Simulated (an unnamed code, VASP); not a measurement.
Ni in VASP and in the unnamed code

```
Ni
1.0
     2.51138    0.00000    0.00000
    -1.25569    2.17492    0.00000
     0.00000    0.00000    8.23385
Ni
4
Direct
  0.00000 0.00000 0.00000
  0.00000 0.00000 0.50000
  0.33333 0.66667 0.25000
  0.66667 0.33333 0.75000
```

Alike in both runs: task single point; functional LDA; k mesh 17 × 17 × 5; occupations fermi-dirac, width 0.05 eV; collinear spin.

|  | VASP | unnamed code |
| --- | --- | --- |
| version | VASP 6.6.1 | unnamed code |
| potentials or method | VASP PAW LDA potentials, release 64 (Ni), cutoff 520 eV | plane waves (420 eV) with PAW, scalar-relativistic |
| valence electrons in the cell | 40 | 72 |

```csv
,VASP,unnamed code,unnamed code less VASP
pressure (GPa),-21.5,-21.7,-0.17
"traceless stress, the component that is largest in VASP (GPa)",-0.20,-0.14,+0.055
net moment per atom (μB),0.61,0.64,+0.024
size of the moment on the site where the two differ most (μB),0.61,0.66,+0.048
```

LDA's correlation is that of Perdew and Zunger in VASP and of Perdew and Wang (1992) in the unnamed code. Site moments also hang on the region over which each program counts them. VASP's potentials hold 40 valence electrons a cell and the unnamed code's 72, so a difference there can come from the potentials and not from the codes.
